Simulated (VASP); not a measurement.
# Cs (Fm-3m) in VASP: a series of runs

Cs is run at these levels: PBE; tasks: single point, relaxation of cell and atoms.

All numbers are computed with VASP 6.6.1; they aren't measurements. Logs are shortened: lines on timing, memory, paths and dates and some standing lists are left out, and cuts for length are marked.

**1. The cell of the first run**

The structure is cubic, space group Fm-3m (No. 225). Conventional cell: a = 7.754 Å, b = 7.754 Å, c = 7.754 Å, α = 90.00°, β = 90.00°, γ = 90.00°.

This isn't the form of Cs at room conditions, which is bcc.

**2. Single point, PBE**

Input file INCAR:

```
  PREC = Accurate
  ENCUT = 520
  EDIFF = 1E-6
  ISMEAR = -1
  SIGMA = 0.08
  LREAL = F
  LASPH = T
  NELM = 80
  ALGO = Normal
  ISIF = 2
  LWAVE = F
  LCHARG = T
  GGA = PE
  LELF = T
  LVHAR = T
  NBANDS = 10
```

Input file KPOINTS:

```
regular mesh
0
Gamma
  9 9 9
```

Input file POSCAR:

```
Cs
1.0
    0.0000000000      3.8769736737      3.8769736737
    3.8769736737      0.0000000000      3.8769736737
    3.8769736737      3.8769736737      0.0000000000
Cs
1
Direct
    0.0000000000      0.0000000000      0.0000000000
```

Potentials or basis: VASP PAW PBE potentials, release 64 (Cs_sv).

Command:

```sh
$ cat potpaw_PBE.64/Cs_sv/POTCAR > POTCAR
$ mpirun -np 1 vasp_std > vasp.out
```

OUTCAR:

```text
PREC = Accurate
   ENCUT = 520
   EDIFF = 1E-6
   ISMEAR = -1
   LREAL = F
   LASPH = T
   NELM = 80
   ISIF = 2
   GGA = PE

 ion  position               nearest neighbor table
   1  0.000  0.000  0.000-

  LATTYP: Found a face centered cubic cell.
 ALAT       =     7.7539473474

  Lattice vectors:

 A1 = (   0.0000000000,   3.8769736737,   3.8769736737)
 A2 = (   3.8769736737,   0.0000000000,   3.8769736737)
 A3 = (   3.8769736737,   3.8769736737,   0.0000000000)

Analysis of symmetry for initial positions (statically):
=====================================================================
 Subroutine PRICEL returns:
 Original cell was already a primitive cell.

 Routine SETGRP: Setting up the symmetry group for a
 face centered cubic supercell.

 Subroutine GETGRP returns: Found 48 space group operations
 (whereof 48 operations were pure point group operations)
 out of a pool of 48 trial point group operations.

The static configuration has the point symmetry O_h .

Analysis of symmetry for dynamics (positions and initial velocities):
=====================================================================
 Subroutine PRICEL returns:
 Original cell was already a primitive cell.

 Routine SETGRP: Setting up the symmetry group for a
 face centered cubic supercell.

 Subroutine GETGRP returns: Found 48 space group operations
 (whereof 48 operations were pure point group operations)
 out of a pool of 48 trial point group operations.

The dynamic configuration has the point symmetry O_h .

 Subroutine INISYM returns: Found 48 space group operations
 (whereof 48 operations are pure point group operations),
 and found     1 'primitive' translations

----------------------------------------------------------------------------------------

                                     Primitive cell

  volume of cell :     116.5490

  direct lattice vectors                    reciprocal lattice vectors
     0.000000000  3.876973674  3.876973674    -0.128966571  0.128966571  0.128966571
     3.876973674  0.000000000  3.876973674     0.128966571 -0.128966571  0.128966571
     3.876973674  3.876973674  0.000000000     0.128966571  0.128966571 -0.128966571

  length of vectors
     5.482868750  5.482868750  5.482868750     0.223376653  0.223376653  0.223376653

  position of ions in fractional coordinates (direct lattice)
     0.000000000  0.000000000  0.000000000

  ion indices of the primitive-cell ions
   primitive index   ion index
                 1           1

----------------------------------------------------------------------------------------

 KPOINTS: regular mesh

Automatic generation of k-mesh.
 Grid dimensions read from file:
 generate k-points for:    9    9    9

 Generating k-lattice:

  Cartesian coordinates                     Fractional coordinates (reciprocal lattice)
    -0.014329619  0.014329619  0.014329619     0.111111111  0.000000000  0.000000000
     0.014329619 -0.014329619  0.014329619     0.000000000  0.111111111  0.000000000
     0.014329619  0.014329619 -0.014329619     0.000000000  0.000000000  0.111111111

  Length of vectors
     0.024819628  0.024819628  0.024819628

  Shift w.r.t. Gamma in fractional coordinates (k-lattice)
     0.000000000  0.000000000  0.000000000

 Subroutine IBZKPT returns following result:
 ===========================================

 Found     35 irreducible k-points:

 Following reciprocal coordinates:
            Coordinates               Weight
  0.000000  0.000000  0.000000      1.000000
  0.111111  0.000000  0.000000      8.000000
  0.222222  0.000000  0.000000      8.000000
  0.333333  0.000000  0.000000      8.000000
  0.444444  0.000000  0.000000      8.000000
  0.111111  0.111111  0.000000      6.000000
[... 16 lines left out ...]
 -0.333333  0.333333  0.000000     12.000000
  0.444444  0.444444  0.000000      6.000000
 [... further k-points ...]
   k-points           NKPTS =     35   k-points in BZ     NKDIM =     35   number of bands    NBANDS=     10
   number of dos      NEDOS =    301   number of ions     NIONS =      1
   total plane-waves  NPLWV =  74088
   dimension x,y,z NGX =    42 NGY =   42 NGZ =   42
   dimension x,y,z NGXF=    84 NGYF=   84 NGZF=   84
   ions per type =               1
   NGX,Y,Z   is equivalent  to a cutoff of  12.73, 12.73, 12.73 a.u.
   NGXF,Y,Z  is equivalent  to a cutoff of  25.47, 25.47, 25.47 a.u.
 SYSTEM =  unknown system
   PREC   = accura    normal or accurate (medium, high low for compatibility)
   ISTART =      0    job   : 0-new  1-cont  2-samecut
   ICHARG =      2    charge: 1-file 2-atom 10-const
   ISPIN  =      1    spin polarized calculation?
   LNONCOLLINEAR =      F non collinear calculations
   LSORBIT =      F    spin-orbit coupling
   LASPH  =      T    aspherical Exc in radial PAW
   ENCUT  =  520.0 eV  38.22 Ry    6.18 a.u.  10.19 10.19 10.19*2*pi/ulx,y,z
   NELM   =     80;   NELMIN=  2; NELMDL= -5     # of ELM steps
   EDIFF  = 0.1E-05   stopping-criterion for ELM
   LREAL  =      F    real-space projection
   EDIFFG = 0.1E-04   stopping-criterion for IOM
   NSW    =      0    number of steps for IOM
   IBRION =     -1    ionic relax: 0-MD 1-quasi-New 2-CG
   NFREE  =      0    steps in history (QN), initial steepest desc. (CG)
   ISIF   =      2    stress and relaxation
   ISYM   =      2    0-nonsym 1-usesym 2-fastsym
   POTIM  = 0.5000    time-step for ionic-motion
   TEBEG  =    0.0;   TEEND  =   0.0 temperature during run
   PSTRESS=    0.0 pullay stress
   NELECT =       9.0000    total number of electrons
   NUPDOWN=      -1.0000    fix difference up-down
   EMIN   =  10.00;   EMAX   =-10.00  energy-range for DOS
   EFERMI =   0.00;   METHOD = LEGACY
   ISMEAR =    -1;   SIGMA  =   0.08  broadening in eV -4-tet -1-fermi 0-gaus
   EFERMI_NEDOS =   21; number of points for ismear=-14 and -15
   IALGO  =     38    algorithm
   IMIX   =      4    mixing-type and parameters
     AMIX     =   0.40;   BMIX     =  1.00
     AMIX_MAG =   1.60;   BMIX_MAG =  1.00
  volume/ion in A,a.u.               =     116.55       786.51
  Fermi-wavevector in a.u.,A,eV,Ry     =   0.697139  1.317402  6.612473  0.486003
  Thomas-Fermi vector in A             =   1.780384
   LORBIT       =      0    0 simple, 1 ext, 2 COOP (PROOUT), +10 PAW based schemes
   GGA     = PE    functional components
   LHFCALC =     F    Hartree Fock is set to
   AEXX    =    0.0000 exact exchange contribution
   IVDW    =     0    specifies the selected vdW correction
   LEPSILON=     F    determine dielectric tensor
   LRPA    =     F    only Hartree local field effects (RPA)
 non-spin polarized calculation
  energy-cutoff  :      520.00
  volume of cell :      116.55
 maximum number of plane-waves:      3154
 NGX is ok and might be reduce to    42

 number of electron       8.9999999 magnetization

 Free energy of the ion-electron system (eV)
  ---------------------------------------------------
  ext. energy  EPLUGINS =         0.00000000
  ---------------------------------------------------
  free energy    TOTEN  =        -0.86512466 eV

  energy without entropy =       -0.84001161  energy(sigma->0) =       -0.85256813

 E-fermi :   0.4310     XC(G=0):  -5.3724

 val. band max:        0.3122450173   @ k =   0.4444   0.2222   0.0000
 cond. band min:       0.4530522801   @ k =   0.4444   0.3333   0.0000
 fundamental gap:      0.1408072627
 Fermi energy:         0.4310100714

 k-point     1 :       0.0000    0.0000    0.0000
  band No.  band energies     occupation
      1     -23.4392      2.00000
      2     -10.1859      2.00000
      3     -10.1859      2.00000
      4     -10.1859      2.00000
      5      -1.2442      2.00000
      6       2.8618      0.00000
      7       2.8618      0.00000
      8       2.8618      0.00000
      9       3.9334      0.00000
     10       3.9334      0.00000

 k-point     2 :       0.1111    0.0000    0.0000
  band No.  band energies     occupation
      1     -23.4385      2.00000
      2     -10.2015      2.00000
      3     -10.1880      2.00000
      4     -10.1880      2.00000
      5      -1.1173      2.00000
      6       2.6245      0.00000
      7       2.9185      0.00000
      8       2.9185      0.00000
      9       3.8282      0.00000
     10       3.8282      0.00000

 k-point     3 :       0.2222    0.0000    0.0000
  band No.  band energies     occupation
      1     -23.4369      2.00000
      2     -10.2405      2.00000
      3     -10.1932      2.00000
      4     -10.1932      2.00000
      5      -0.7585      2.00000
      6       2.1612      0.00000
      7       2.9637      0.00000
      8       2.9637      0.00000
      9       3.7929      0.00000
     10       3.7929      0.00000

 k-point     4 :       0.3333    0.0000    0.0000
  band No.  band energies     occupation
      1     -23.4350      2.00000
      2     -10.2838      2.00000
      3     -10.1992      2.00000
      4     -10.1992      2.00000
      5      -0.2376      1.99953
      6       1.6872      0.00000
      7       2.8453      0.00000
      8       2.8453      0.00000
      9       4.1375      0.00000
     10       4.1375      0.00000
[... 222 lines left out ...]
 k-point    22 :      -0.4444    0.3333    0.0000
  band No.  band energies     occupation
      1     -23.4319      2.00000
      2     -10.2918      2.00000
      3     -10.2516      2.00000
      4     -10.2241      2.00000
      5       0.8997      0.00570
      6       1.3896      0.00001
      7       1.8086      0.00000
      8       3.5077      0.00000
      9       3.5930      0.00000
     10       4.7034      0.00000

 k-point    23 :      -0.3333    0.3333    0.0000
  band No.  band energies     occupation
      1     -23.4321      2.00000
      2     -10.2733      2.00000
      3     -10.2724      2.00000
      4     -10.2170      2.00000
      5       1.0314      0.00110
      6       1.3458      0.00002
      7       1.7019      0.00000
      8       3.2932      0.00000
      9       3.6510      0.00000
     10       4.2905      0.00000

 k-point    24 :       0.4444    0.4444    0.0000
  band No.  band energies     occupation
      1     -23.4319      2.00000
      2     -10.3042      2.00000
      3     -10.2317      2.00000
      4     -10.2317      2.00000
      5       0.6141      0.18419
      6       1.4960      0.00000
      7       1.8572      0.00000
      8       4.1980      0.00000
      9       4.1980      0.00000
     10       4.6990      0.00000

 [... further k-points ...]

------------------------ aborting loop because EDIFF is reached ----------------------------------------

  FORCE on cell =-STRESS in cart. coord.  units (eV):
  Direction    XX          YY          ZZ          XY          YZ          ZX
  --------------------------------------------------------------------------------------
  -------------------------------------------------------------------------------------
  Total        0.0020666      0.0020666      0.0020666      0.0000000      0.0000000     -0.0000000
  in kB        0.0284091      0.0284091      0.0284091      0.0000000      0.0000000     -0.0000000
  external PRESSURE =       0.0284091 kB  Pullay stress =       0.0000000 kB

 VOLUME and BASIS-vectors are now :
 -----------------------------------------------------------------------------
  energy-cutoff  :      520.00
  volume of cell :      116.55
      direct lattice vectors                 reciprocal lattice vectors
     0.000000000  3.876973674  3.876973674    -0.128966571  0.128966571  0.128966571
     3.876973674  0.000000000  3.876973674     0.128966571 -0.128966571  0.128966571
     3.876973674  3.876973674  0.000000000     0.128966571  0.128966571 -0.128966571

 POSITION                                       TOTAL-FORCE (eV/Angst)
 -----------------------------------------------------------------------------------
      0.00000      0.00000      0.00000         0.000000      0.000000     -0.000000
 -----------------------------------------------------------------------------------
    total drift:                               -0.000000      0.000000      0.000000

  FREE ENERGIE OF THE ION-ELECTRON SYSTEM (eV)
  ---------------------------------------------------
  free  energy   TOTEN  =        -0.8651246560 eV

  energy  without entropy=       -0.8400116072  energy(sigma->0) =       -0.85256813
```

Wall time 15 s (1 thread of Intel Xeon 6975P-C (Granite Rapids), shared host); peak memory 0.25 GiB.

Results:

| Property | Result |
| --- | --- |
| Free energy | -0.8651 eV |
| Pressure | 0.0 GPa |
| Band gap on the k mesh | zero (an odd number of electrons rules out a gap without spin polarisation) |

Caveat: spin-orbit coupling is left out, which moves the levels of the heavy elements.

**3. Relaxation of cell and atoms, PBE, target pressure 3.3 GPa, at which the enthalpy is minimised**

This run uses another cell than the first one, of 59.67 Å³/atom.

Input file INCAR:

```
ALGO = Normal
EDIFF = 1E-6
EDIFFG = -0.005
ENCUT = 600
GGA = PE
IBRION = 2
ISIF = 3
ISMEAR = -1
LASPH = True
LCHARG = False
LREAL = False
LWAVE = False
NELM = 80
NSW = 60
PREC = Accurate
PSTRESS = 33.0
SIGMA = 0.08
```

Input file KPOINTS:

```
k-points
0
Gamma
  11 11 11
```

Input file POSCAR:

```
Cs
1.0
    0.0000000000      3.1015789390      3.1015789390
    3.1015789390      0.0000000000      3.1015789390
    3.1015789390      3.1015789390      0.0000000000
Cs
1
Direct
    0.0000000000      0.0000000000      0.0000000000
```

Potentials or basis: VASP PAW PBE potentials, release 64 (Cs_sv).

Command:

```sh
$ cat potpaw_PBE.64/Cs_sv/POTCAR > POTCAR
$ mpirun -np 1 vasp_std > vasp.out
```

It took 16 s on 1 thread of Intel Xeon 6975P-C (Granite Rapids), shared host; peak memory 0.21 GiB.

It converged, with:

```
Free energy                                                : -0.4657 eV
Relaxed volume                                             : 59.91 Å³/atom
Relaxed cell                                               : a = 4.392 Å, b = 4.392 Å, c = 4.392 Å, α = 60.00°, β = 60.00°, γ = 60.00°
Space group after relaxing (to 0.1 Å)                      : Fm-3m (No. 225)
Energy change on relaxing (the run minimises the enthalpy) : -5.0 meV/atom
Ionic steps                                                : 3
Pressure after relaxing                                    : 3.3 GPa
Band gap on the k mesh                                     : zero (an odd number of electrons rules out a gap without spin polarisation)
```

Step by step:
```csv
step,energy change (eV),largest force (eV/Å),pressure (GPa),volume (Å³)
1,0.0000,0.0000,3.34,59.67
2,-0.0029,0.0000,3.32,59.81
3,-0.0050,0.0000,3.31,59.91
```

Final structure:
```yaml
crystal:
  lattice:
    - [0.00000, 3.10573, 3.10573]
    - [3.10573, 0.00000, 3.10573]
    - [3.10573, 3.10573, 0.00000]
  atoms:
    - { symbol: Cs, position: [0.00000, 0.00000, 0.00000] }
```

Levels at points of the mesh, in eV from the Fermi level:
```tsv
k point	band 1	band 2	band 3	band 4	band 5	band 6	band 7	band 8
(0.00, 0.00, 0.00)	-23.77	-10.14	-10.14	-10.14	-2.14	2.76	2.76	2.76
```

Caveat: the cell is relaxed towards a set pressure, so the run minimises the enthalpy, not the energy; spin-orbit coupling is left out, which moves the levels of the heavy elements.

**4. Relaxation of cell and atoms, PBE, target pressure 3.3 GPa, at which the enthalpy is minimised**

This run uses another cell than the first one, of 59.73 Å³/atom.

Input file INCAR:

```
ALGO = Normal ; EDIFF = 1E-6
EDIFFG = -0.005 ; ENCUT = 600
GGA = PE ; IBRION = 2
ISIF = 3 ; ISMEAR = -1
LASPH = True ; LCHARG = False
LREAL = False ; LWAVE = False
NELM = 80 ; NSW = 32
PREC = Accurate ; PSTRESS = 33.0
SIGMA = 0.08
```

KPOINTS is that of step 3.

Input file POSCAR:

```
Cs
1.0
    0.0000000000      3.1025335300      3.1025335300
    3.1025335300      0.0000000000      3.1025335300
    3.1025335300      3.1025335300      0.0000000000
Cs
1
Direct
    0.0000000000      0.0000000000      0.0000000000
```

Command:

```sh
$ cat potpaw_PBE.64/Cs_sv/POTCAR > POTCAR
$ mpirun -np 1 vasp_std > vasp.out
```

Wall time 16 s (1 thread of Intel Xeon 6975P-C (Granite Rapids), shared host); peak memory 0.22 GiB.

Results (log left out):

| Quantity | Value |
| --- | --- |
| Free energy | -0.4658 eV |
| Relaxed volume | 59.92 Å³/atom |
| Relaxed cell | a = 4.392 Å, b = 4.392 Å, c = 4.392 Å, α = 60.00°, β = 60.00°, γ = 60.00° |
| Space group after relaxing (to 0.1 Å) | Fm-3m (No. 225) |
| Energy change on relaxing (the run minimises the enthalpy) | -4.0 meV/atom |
| Ionic steps | 3 |
| Pressure after relaxing | 3.3 GPa |
| Band gap on the k mesh | zero (an odd number of electrons rules out a gap without spin polarisation) |

Step by step:
```csv
step,energy change (eV),largest force (eV/Å),pressure (GPa),volume (Å³)
1,0.0000,0.0000,3.34,59.73
2,-0.0024,0.0000,3.31,59.84
3,-0.0040,0.0000,3.31,59.92
```

Final structure:
```
Cs
1.0
     0.00000    3.10588    3.10588
     3.10588    0.00000    3.10588
     3.10588    3.10588    0.00000
Cs
1
Direct
  0.00000 0.00000 0.00000
```

Levels at points of the mesh, in eV from the Fermi level:
| k point | band 1 | band 2 | band 3 | band 4 | band 5 | band 6 | band 7 | band 8 |
| --- | --- | --- | --- | --- | --- | --- | --- | --- |
| (0.00, 0.00, 0.00) | -23.77 | -10.14 | -10.14 | -10.14 | -2.14 | 2.76 | 2.76 | 2.76 |

Caveat: the cell is relaxed towards a set pressure, so the run minimises the enthalpy, not the energy; spin-orbit coupling is left out, which moves the levels of the heavy elements.

**5. Relaxation of cell and atoms, PBE**

Input file INCAR:

```
SYSTEM = Cs
PREC = Accurate ; ENCUT = 600
EDIFF = 1E-7 ; ISMEAR = -1
SIGMA = 0.08 ; LREAL = .False.
LASPH = .True. ; NELM = 60
ALGO = Normal ; ISIF = 3
LWAVE = .False. ; LCHARG = .False.
GGA = PE ; IBRION = 2
NSW = 60 ; EDIFFG = -0.005
```

Input file KPOINTS:

```
Automatic mesh
0
Gamma
  9 9 9
  0 0 0
```

Input file POSCAR:

```
Cs
1.0
    0.0000000000      3.8769736737      3.8769736737
    3.8769736737      0.0000000000      3.8769736737
    3.8769736737      3.8769736737      0.0000000000
Cs
1
Direct
    0.0000000000      0.0000000000      0.0000000000
```

Command:

```sh
$ cat potpaw_PBE.64/Cs_sv/POTCAR > POTCAR
$ mpirun -np 1 vasp_std > vasp.out
```

It took 16 s on 1 thread of Intel Xeon 6975P-C (Granite Rapids), shared host; peak memory 0.3 GiB.

The run converged. Its results:

```
Free energy             : -0.8652 eV
Pressure after relaxing : 0.0 GPa
Band gap on the k mesh  : zero (an odd number of electrons rules out a gap without spin polarisation)
```

Final structure:
```cif
data_structure
_symmetry_space_group_name_H-M 'P 1'
_symmetry_Int_Tables_number 1
_cell_length_a 5.4829
_cell_length_b 5.4829
_cell_length_c 5.4829
_cell_angle_alpha 60.000
_cell_angle_beta 60.000
_cell_angle_gamma 60.000
_cell_volume 116.55
loop_
_atom_site_label
_atom_site_type_symbol
_atom_site_fract_x
_atom_site_fract_y
_atom_site_fract_z
_atom_site_occupancy
Cs1 Cs 0.00000 0.00000 0.00000 1
```

Levels at points of the mesh, in eV from the Fermi level:
```
           k point  band 1  band 2  band 3  band 4  band 5  band 6  band 7  band 8
(0.00, 0.00, 0.00)  -23.87  -10.62  -10.62  -10.62   -1.68    2.43    2.43    2.43
```

Caveat: spin-orbit coupling is left out, which moves the levels of the heavy elements.

**6. The runs side by side**

| task | cell | k mesh | cutoff (eV) | gap on the mesh (eV) | pressure (GPa) |
| --- | --- | --- | --- | --- | --- |
| single point | a = 5.483 Å, angles 60.0°, 1 atom | 9 × 9 × 9 | 520 | none | 0.0 |
| relaxation of cell and atoms | relaxed to 3.3 GPa from a = 4.386 Å, angles 60.0°, 1 atom | 11 × 11 × 11 | 600 | none | 3.3 |
| relaxation of cell and atoms | relaxed to 3.3 GPa from a = 4.388 Å, angles 60.0°, 1 atom | 11 × 11 × 11 | 600 | none | 3.3 |
| relaxation of cell and atoms | relaxed from a = 5.483 Å, angles 60.0°, 1 atom | 9 × 9 × 9 | 600 | none | 0.0 |

Alike in all rows: level PBE; potentials or basis VASP PAW PBE potentials, release 64 (Cs_sv); no spin polarisation; smearing fermi-dirac 0.08 eV.

Caveats: spin-orbit coupling is left out, which moves the levels of the heavy elements; the cell is relaxed towards a set pressure, so the run minimises the enthalpy, not the energy (at least some runs).

Total energies depend on the potentials used, so only differences within one code and one set of settings carry meaning.

The gap in the log of VASP goes by the Fermi energy; the results here count the filled bands.